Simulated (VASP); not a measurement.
# BN (P6_3/mmc) in VASP: notebook, part 2 of 2

VASP 6.6.1. Earlier steps stand in the parts before.

### 3 Single point, PBE+D3(BJ) (9.54 Å³/atom)

This run uses another cell than the first one, of 9.54 Å³/atom.

INCAR

```
PREC = Accurate
ENCUT = 600
EDIFF = 1E-6
ISMEAR = 0
SIGMA = 0.02
LREAL = False
LASPH = True
NELM = 120
ALGO = Normal
ISIF = 2
LWAVE = False
LCHARG = False
GGA = PE
IVDW = 12
NBANDS = 16
GGA_COMPAT = False
```

KPOINTS

```
regular mesh
0
Gamma
  12 12 4
```

POSCAR

```
BN
1.0
    2.5094241324      0.0000000000      0.0000000000
   -1.2547120662      2.1732250475      0.0000000000
    0.0000000000      0.0000000000      6.9998529320
B N
2 2
Direct
    0.3333333333      0.6666666667      0.2500000000
    0.6666666667      0.3333333333      0.7500000000
    0.3333333333      0.6666666667      0.7500000000
    0.6666666667      0.3333333333      0.2500000000
```

Potentials or basis: VASP PAW PBE potentials, release 64 (B, N).

Command:

```console
$ cat potpaw_PBE.64/B/POTCAR potpaw_PBE.64/N/POTCAR > POTCAR
$ mpirun -np 1 vasp_std > vasp.out
```

OUTCAR:

```text
PREC = Accurate
   ENCUT = 600
   EDIFF = 1E-6
   ISMEAR = 0
   LREAL = False
   LASPH = True
   NELM = 120
   ISIF = 2
   GGA = PE
   IVDW = 12
 IVDW          = 12

 ion  position               nearest neighbor table
   1  0.333  0.667  0.250-   4 1.45   4 1.45   4 1.45
   2  0.667  0.333  0.750-   3 1.45   3 1.45   3 1.45
   3  0.333  0.667  0.750-   2 1.45   2 1.45   2 1.45
   4  0.667  0.333  0.250-   1 1.45   1 1.45   1 1.45

  LATTYP: Found a hexagonal cell.
 ALAT       =     2.5094241324
 C/A-ratio  =     2.7894260048

  Lattice vectors:

 A1 = (   2.5094241324,   0.0000000000,   0.0000000000)
 A2 = (  -1.2547120662,   2.1732250475,   0.0000000000)
 A3 = (   0.0000000000,   0.0000000000,   6.9998529320)

Analysis of symmetry for initial positions (statically):
=====================================================================
 Subroutine PRICEL returns:
 Original cell was already a primitive cell.

 Routine SETGRP: Setting up the symmetry group for a
 hexagonal supercell.

 Subroutine GETGRP returns: Found 24 space group operations
 (whereof 12 operations were pure point group operations)
 out of a pool of 24 trial point group operations.

The static configuration has the point symmetry D_3d.
 The point group associated with its full space group is D_6h.

Analysis of symmetry for dynamics (positions and initial velocities):
=====================================================================
 Subroutine PRICEL returns:
 Original cell was already a primitive cell.

 Routine SETGRP: Setting up the symmetry group for a
 hexagonal supercell.

 Subroutine GETGRP returns: Found 24 space group operations
 (whereof 12 operations were pure point group operations)
 out of a pool of 24 trial point group operations.

The dynamic configuration has the point symmetry D_3d.
 The point group associated with its full space group is D_6h.

 Subroutine INISYM returns: Found 24 space group operations
 (whereof 12 operations are pure point group operations),
 and found     1 'primitive' translations

----------------------------------------------------------------------------------------

                                     Primitive cell

  volume of cell :      38.1740

  direct lattice vectors                    reciprocal lattice vectors
     2.509424132  0.000000000  0.000000000     0.398497802  0.230072813  0.000000000
    -1.254712066  2.173225047  0.000000000     0.000000000  0.460145626  0.000000000
     0.000000000  0.000000000  6.999852932     0.000000000  0.000000000  0.142860144

  length of vectors
     2.509424132  2.509424132  6.999852932     0.460145626  0.460145626  0.142860144

  position of ions in fractional coordinates (direct lattice)
     0.333333333  0.666666667  0.250000000
     0.666666667  0.333333333  0.750000000
     0.333333333  0.666666667  0.750000000
     0.666666667  0.333333333  0.250000000

  ion indices of the primitive-cell ions
   primitive index   ion index
                 1           1
                 2           2
                 3           3
                 4           4

----------------------------------------------------------------------------------------

 KPOINTS: regular mesh

[... 25 lines left out ...]
  0.083333 -0.000000  0.000000      6.000000
  0.166667 -0.000000  0.000000      6.000000
  0.250000  0.000000  0.000000      6.000000
  0.333333 -0.000000  0.000000      6.000000
  0.416667 -0.000000  0.000000      6.000000
[... 16 lines left out ...]
  0.250000  0.000000  0.250000     12.000000
  0.333333 -0.000000  0.250000     12.000000
 [... further k-points ...]
   k-points           NKPTS =     57   k-points in BZ     NKDIM =     57   number of bands    NBANDS=     16
   number of dos      NEDOS =    301   number of ions     NIONS =      4
   total plane-waves  NPLWV =  22400
   dimension x,y,z NGX =    20 NGY =   20 NGZ =   56
   dimension x,y,z NGXF=    40 NGYF=   40 NGZF=  112
   ions per type =               2   2
   NGX,Y,Z   is equivalent  to a cutoff of  13.25, 13.25, 13.30 a.u.
   NGXF,Y,Z  is equivalent  to a cutoff of  26.50, 26.50, 26.60 a.u.
 SYSTEM =  unknown system
   PREC   = accura    normal or accurate (medium, high low for compatibility)
   ISTART =      0    job   : 0-new  1-cont  2-samecut
   ICHARG =      2    charge: 1-file 2-atom 10-const
   ISPIN  =      1    spin polarized calculation?
   LNONCOLLINEAR =      F non collinear calculations
   LSORBIT =      F    spin-orbit coupling
   LASPH  =      T    aspherical Exc in radial PAW
   ENCUT  =  600.0 eV  44.10 Ry    6.64 a.u.   5.01  5.01 13.98*2*pi/ulx,y,z
   NELM   =    120;   NELMIN=  2; NELMDL= -5     # of ELM steps
   EDIFF  = 0.1E-05   stopping-criterion for ELM
   LREAL  =      F    real-space projection
   EDIFFG = 0.1E-04   stopping-criterion for IOM
   NSW    =      0    number of steps for IOM
   IBRION =     -1    ionic relax: 0-MD 1-quasi-New 2-CG
   NFREE  =      0    steps in history (QN), initial steepest desc. (CG)
   ISIF   =      2    stress and relaxation
   ISYM   =      2    0-nonsym 1-usesym 2-fastsym
   POTIM  = 0.5000    time-step for ionic-motion
   TEBEG  =    0.0;   TEEND  =   0.0 temperature during run
   PSTRESS=    0.0 pullay stress
   NELECT =      16.0000    total number of electrons
   NUPDOWN=      -1.0000    fix difference up-down
   EMIN   =  10.00;   EMAX   =-10.00  energy-range for DOS
   EFERMI =   0.00;   METHOD = LEGACY
   ISMEAR =     0;   SIGMA  =   0.02  broadening in eV -4-tet -1-fermi 0-gaus
   EFERMI_NEDOS =   21; number of points for ismear=-14 and -15
   IALGO  =     38    algorithm
   IMIX   =      4    mixing-type and parameters
     AMIX     =   0.40;   BMIX     =  1.00
     AMIX_MAG =   1.60;   BMIX_MAG =  1.00
  volume/ion in A,a.u.               =       9.54        64.40
  Fermi-wavevector in a.u.,A,eV,Ry     =   1.225158  2.315214 20.422525  1.501013
  Thomas-Fermi vector in A             =   2.360207
   LORBIT       =      0    0 simple, 1 ext, 2 COOP (PROOUT), +10 PAW based schemes
   GGA     = PE    functional components
   LHFCALC =     F    Hartree Fock is set to
   AEXX    =    0.0000 exact exchange contribution
   IVDW    =    12    specifies the selected vdW correction
   LEPSILON=     F    determine dielectric tensor
   LRPA    =     F    only Hartree local field effects (RPA)
 non-spin polarized calculation
 Gauss-broadening in eV      SIGMA  =   0.02
  energy-cutoff  :      600.00
  volume of cell :       38.17
 maximum number of plane-waves:      1296
 NGX is ok and might be reduce to    20

 number of electron      16.0000000 magnetization

 Free energy of the ion-electron system (eV)
  ---------------------------------------------------
  ext. energy  EPLUGINS =         0.00000000
  ---------------------------------------------------
  free energy    TOTEN  =       -35.18874115 eV

  energy without entropy =      -35.18874115  energy(sigma->0) =      -35.18874115

 E-fermi :   1.9834     XC(G=0):  -9.7087

 val. band max:        1.8353908402   @ k =   0.3333   0.3333   0.5000
 cond. band min:       6.1792279319   @ k =   0.5000   0.0000   0.0000
 fundamental gap:      4.3438370917
 Fermi energy:         1.9833956134

 k-point     1 :       0.0000    0.0000    0.0000
  band No.  band energies     occupation
      1     -15.8804      2.00000
      2     -15.6855      2.00000
      3      -4.1355      2.00000
      4      -2.4985      2.00000
      5       0.4961      2.00000
      6       0.4961      2.00000
[... 433 lines left out ...]
      3      -5.0307      2.00000
      4      -4.9965      2.00000
      5      -1.7366      2.00000
      6      -1.7102      2.00000
[... 8 lines left out ...]
     15      18.2929      0.00000
     16      20.3321      0.00000

 [... further k-points ...]

------------------------ aborting loop because EDIFF is reached ----------------------------------------

 Edisp (eV)   -0.52695

 E8    (eV) :    -0.1533

  FORCE on cell =-STRESS in cart. coord.  units (eV):
  Direction    XX          YY          ZZ          XY          YZ          ZX
  --------------------------------------------------------------------------------------
  -------------------------------------------------------------------------------------
  Total      -0.26572    -0.26572    -0.33390    -0.00000    -0.00000     0.00000
  in kB     -11.15255   -11.15255   -14.01400    -0.00000    -0.00000     0.00000
  external pressure =      -12.11 kB  Pullay stress =        0.00 kB

 VOLUME and BASIS-vectors are now :
 -----------------------------------------------------------------------------
  energy-cutoff  :      600.00
  volume of cell :       38.17
      direct lattice vectors                 reciprocal lattice vectors
     2.509424132  0.000000000  0.000000000     0.398497802  0.230072813  0.000000000
    -1.254712066  2.173225047  0.000000000     0.000000000  0.460145626  0.000000000
     0.000000000  0.000000000  6.999852932     0.000000000  0.000000000  0.142860144

 POSITION                                       TOTAL-FORCE (eV/Angst)
 -----------------------------------------------------------------------------------
     -0.00000      1.44882      1.74996         0.000000     -0.000000      0.000000
      1.25471      0.72441      5.24989         0.000000      0.000000      0.000000
     -0.00000      1.44882      5.24989        -0.000000     -0.000000      0.000000
      1.25471      0.72441      1.74996        -0.000000      0.000000      0.000000
 -----------------------------------------------------------------------------------
    total drift:                               -0.000000      0.000000     -0.000000

  FREE ENERGIE OF THE ION-ELECTRON SYSTEM (eV)
  ---------------------------------------------------
  free  energy   TOTEN  =       -35.7156900230 eV

  energy  without entropy=      -35.7156900230  energy(sigma->0) =      -35.71569002
```

stdout:

```text
POSCAR found type information on POSCAR B N
 POSCAR found :  2 types and       4 ions
 scaLAPACK will be used
 LDA part: xc-table for (Slater+PW92), standard interpolation
 POSCAR, INCAR and KPOINTS ok, starting setup
 FFT: planning ... GRIDC
 FFT: planning ... GRID_SOFT
 FFT: planning ... GRID
 WAVECAR not read
 entering main loop
```

Run time: 30 s. Hardware: 1 thread of Intel Xeon (Emerald Rapids), shared host; peak memory 0.19 GiB.

What came out:

| Quantity | Value |
| --- | --- |
| Free energy | -35.7157 eV |
| Pressure | -1.2 GPa |
| Band gap on the k mesh | 4.34 eV (least direct gap 4.64 eV) |
| Dispersion energy per atom | -0.132 eV |

A k mesh can miss the band edges.

### 4 Relaxation of shape and atoms at fixed volume, PBE+D3(BJ) (9.27 Å³/atom)

This run uses another cell than the first one, of 9.27 Å³/atom.

INCAR

```
SYSTEM = BN
PREC = Accurate
ENCUT = 600
EDIFF = 1E-7
ISMEAR = 0
SIGMA = 0.02
LREAL = .FALSE.
LASPH = .TRUE.
NELM = 120
ALGO = Normal
ISIF = 4
LWAVE = .FALSE.
LCHARG = .FALSE.
GGA = PE
IVDW = 12
IBRION = 2
NSW = 50
EDIFFG = -0.01
GGA_COMPAT = .FALSE.
NELMIN = 4
```

KPOINTS

```
regular mesh
0
G
  12 12 4
  0 0 0
```

POSCAR

```
BN
1.0
    2.5310429772      0.0000000000      0.0000000000
   -1.2655214886      2.1919475163      0.0000000000
    0.0000000000      0.0000000000      6.6860462455
B N
2 2
Direct
    0.3333333333      0.6666666667      0.2500000000
    0.6666666667      0.3333333333      0.7500000000
    0.3333333333      0.6666666667      0.7500000000
    0.6666666667      0.3333333333      0.2500000000
```

Command:

```console
$ cat potpaw_PBE.64/B/POTCAR potpaw_PBE.64/N/POTCAR > POTCAR
$ mpirun -np 1 vasp_std > vasp.out
```

Run time: 38 s. Hardware: 1 thread of Intel Xeon (Emerald Rapids), shared host; peak memory 0.18 GiB.

It converged, with:

```
Free energy                : -35.7224 eV
Energy gained by relaxing  : 4.9 meV/atom
Ionic steps                : 2
Pressure after relaxing    : -1.0 GPa
Band gap on the k mesh     : 4.30 eV (least direct gap 4.63 eV)
Dispersion energy per atom : -0.136 eV
```

Step by step:
```
step  energy change (eV)  largest force (eV/Å)  pressure (GPa)  volume (Å³)
   1              0.0000                0.0000           -6.84        37.09
   2             -0.0196                0.0000           -0.96        37.09
```

Final structure:
```
B N
1.0
     2.50884    0.00000    0.00000
    -1.25442    2.17272    0.00000
     0.00000    0.00000    6.80493
B N
2 2
Direct
  0.33333 0.66667 0.25000
  0.66667 0.33333 0.75000
  0.33333 0.66667 0.75000
  0.66667 0.33333 0.25000
```

Levels at points of the mesh, in eV from the valence-band top:
| k point | band 5 | band 6 | band 7 | band 8 | band 9 | band 10 | band 11 | band 12 |
| --- | --- | --- | --- | --- | --- | --- | --- | --- |
| (0.00, 0.00, 0.00) | -1.34 | -1.34 | -1.31 | -1.31 | 5.12 | 10.01 | 11.51 | 11.51 |
| (0.50, 0.00, 0.00) | -4.13 | -4.08 | -1.36 | -0.48 | 4.30 | 5.53 | 9.46 | 9.91 |
| (0.00, 0.00, 0.50) | -1.32 | -1.32 | -1.32 | -1.32 | 7.34 | 7.34 | 11.56 | 11.56 |
| (0.50, 0.00, 0.50) | -4.11 | -4.11 | -0.91 | -0.91 | 4.73 | 4.73 | 9.84 | 9.84 |

A k mesh can miss the band edges.

### 5 Overview

| task | cell | gap on the mesh (eV) | pressure (GPa) |
| --- | --- | --- | --- |
| relaxation of shape and atoms at fixed volume | relaxed from a = 2.478, b = 2.478, c = 6.367 Å, angles 90.0, 90.0, 120.0°, 4 atoms | 4.14 | 2.0 |
| single point | a = 2.509, b = 2.509, c = 7.000 Å, angles 90.0, 90.0, 120.0°, 4 atoms | 4.34 | -1.2 |
| relaxation of shape and atoms at fixed volume | relaxed from a = 2.531, b = 2.531, c = 6.686 Å, angles 90.0, 90.0, 120.0°, 4 atoms | 4.30 | -1.0 |

Alike in all rows: level PBE+D3(BJ); potentials or basis VASP PAW PBE potentials, release 64 (B, N); no spin polarisation; k mesh 12 × 12 × 4; cutoff (eV) 600; smearing gaussian 0.02 eV.

Total energies depend on the potentials used, so only differences within one code and one set of settings carry meaning.
